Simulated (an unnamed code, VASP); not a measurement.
## One calculation of K2S, two programs

The input POSCAR:

```
K2S
1.0
    0.0000000000      3.7027568684      3.7027568684
    3.7027568684      0.0000000000      3.7027568684
    3.7027568684      3.7027568684      0.0000000000
S K
1 2
Direct
    0.0000000000      0.0000000000      0.0000000000
    0.2500000000      0.2500000000      0.2500000000
    0.7500000000      0.7500000000      0.7500000000
```

File INCAR.step1:

```
SYSTEM = K2S
PREC = Accurate ; ENCUT = 400
EDIFF = 1E-5 ; ISMEAR = 0
SIGMA = 0.01 ; LREAL = .False.
LASPH = .True. ; NELM = 120
ALGO = Normal ; ISIF = 2
LWAVE = .True. ; LCHARG = .False.
GGA = PE ; NBANDS = 19
GGA_COMPAT = .False.
```

Contents of INCAR.step2:

```
SYSTEM = K2S
PREC = Accurate ; ENCUT = 400
EDIFF = 1E-6 ; ISMEAR = 0
SIGMA = 0.01 ; LREAL = .False.
LASPH = .True. ; NELM = 120
ALGO = Normal ; ISIF = 2
LWAVE = .False. ; LCHARG = .False.
GGA = PE ; LHFCALC = .True.
AEXX = 0.4 ; HFSCREEN = 0.3
PRECFOCK = Normal ; ISTART = 1
NBANDS = 19 ; GGA_COMPAT = .False.
```

File KPOINTS:

```
Automatic mesh
0
Gamma
  4 4 4
  0 0 0
```

Input for the unnamed code:

```yaml
crystal:
  lattice:
    - [0.0, 3.7027568684, 3.7027568684]
    - [3.7027568684, 0.0, 3.7027568684]
    - [3.7027568684, 3.7027568684, 0.0]
  atoms:
    - { symbol: S, position: [0.0, 0.0, 0.0] }
    - { symbol: K, position: [0.25, 0.25, 0.25] }
    - { symbol: K, position: [0.75, 0.75, 0.75] }
kpoints:
  mp_grid: { grid: [4, 4, 4] }
hamiltonian:
  xc: { exchange: pbe, correlation: pbe, exx: { coeff: 0.4, omega: 0.3 } }
scf:
  occupations: { method: fixed }
  n_extra_bands: 4
output:
  forces: true
  stress: true
  eigenvalues: true
```

Alike in both runs: task single point; functional PBE-based screened hybrid with a share of 0.4 of exact exchange and HFSCREEN = 0.3; k mesh 4 × 4 × 4; no spin polarisation.

```csv
,VASP,unnamed code
version,VASP 6.6.1,unnamed code
potentials or method,"VASP PAW PBE potentials, release 64 (S, K_sv)",plane waves
plane-wave cutoff (eV),400,420
occupations,"gaussian, width 0.01 eV",fixed
valence electrons in the cell,24,24
```

```csv
,VASP,unnamed code,unnamed code less VASP
gap on the k mesh at the Fermi level (eV),3.55,3.56,+0.002
pressure (GPa),0.1,0.0,-0.06
```

VASP's potentials were made for PBE, not for PBE-based screened hybrid. The unnamed code's warnings: stress exchange threshold loose, stress scf threshold loose.

How long it took:

|  | unnamed code | VASP |
| --- | --- | --- |
| wall time | 13 s | not given |
| run on | 4 threads | 1 core |
| processor | AMD EPYC 7R43 (Zen 3) | Intel Xeon Platinum 8375C (Ice Lake) |
| launch command | `dft run input.yaml --threads 4 --pin off --max-ram 3686MiB --backend cpu --events-out ev --progress --plain --runs-dir out` | `mpirun -np 1 vasp_std > vasp.out` |

Each run was timed once on a host shared with other jobs, which can slow it. A time includes anything else that the run computed. The unnamed code was a development build. These times show the scale of the cost.
